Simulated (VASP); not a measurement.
Input of a VASP 6.6.1 run:

Contents of INCAR:

```
ALGO     = Normal         # electronic algorithm
EDIFF    = 1E-7           # SCF threshold, eV
EDIFFG   = -0.01          # ionic threshold
ENCUT    = 500            # plane-wave cutoff, eV
GGA      = PS             # functional
GGA_COMPAT= F            
IBRION   = 2              # ionic algorithm
ISIF     = 3              # what is computed and relaxed
ISMEAR   = -1             # smearing method
LASPH    = T              # aspherical terms in the spheres
LCHARG   = F              # write CHGCAR
LREAL    = F              # projectors in reciprocal space
LWAVE    = F              # write WAVECAR
NELM     = 120            # most SCF steps
NELMIN   = 4            
NSW      = 80             # ionic steps
PREC     = Accurate       # precision mode
PSTRESS  = 50.0         
SIGMA    = 0.1            # smearing width, eV
```

KPOINTS

```
k-points
0
Gamma
  3 3 2
```

The input POSCAR:

```
HgTe
1.0
    2.9925180000     -3.4669290000      0.0000000000
    2.9925180000      3.4669290000      0.0000000000
    0.0000000000      0.0000000000      5.7981570000
Hg Te
2 2
Direct
    0.3430500000      0.6569500000      0.7500000000
    0.6569500000      0.3430500000      0.2500000000
    0.7848090000      0.2151910000      0.7500000000
    0.2151910000      0.7848090000      0.2500000000
```

Potentials or basis: VASP PAW PBE potentials, release 64 (Hg, Te).

Run with:

```bash
$ cat potpaw_PBE.64/Hg/POTCAR potpaw_PBE.64/Te/POTCAR > POTCAR
$ mpirun -np 1 vasp_std > vasp.out
```

(1) Predict the space group after relaxing (to 0.1 Å).

(2) What does it give for the relaxed volume?

(3) What does it give for the band gap on the k mesh?

## Answers

(1) Cmcm (No. 63).

(2) 24.70 Å³/atom.

(3) zero (bands 18 and 19 overlap by 1.28 eV).

Caveat: the k points lie up to 0.60 Å⁻¹ apart in the final cell, too coarse for converged energies and pressures of a metal; the cell is relaxed towards a set pressure, so the run minimises the enthalpy, not the energy; the volume moved by over 15 % at a fixed basis, so the end points are rough; the PAW data sets were made with another functional, which shifts forces and pressure a little; spin-orbit coupling is left out, which moves the levels of the heavy elements.

Timing: the PBEsol cell relaxation behind this (4 atoms in its input) needed 13 min of wall time on one MPI rank of Intel Xeon (Emerald Rapids). The host was shared, so the time is rough.
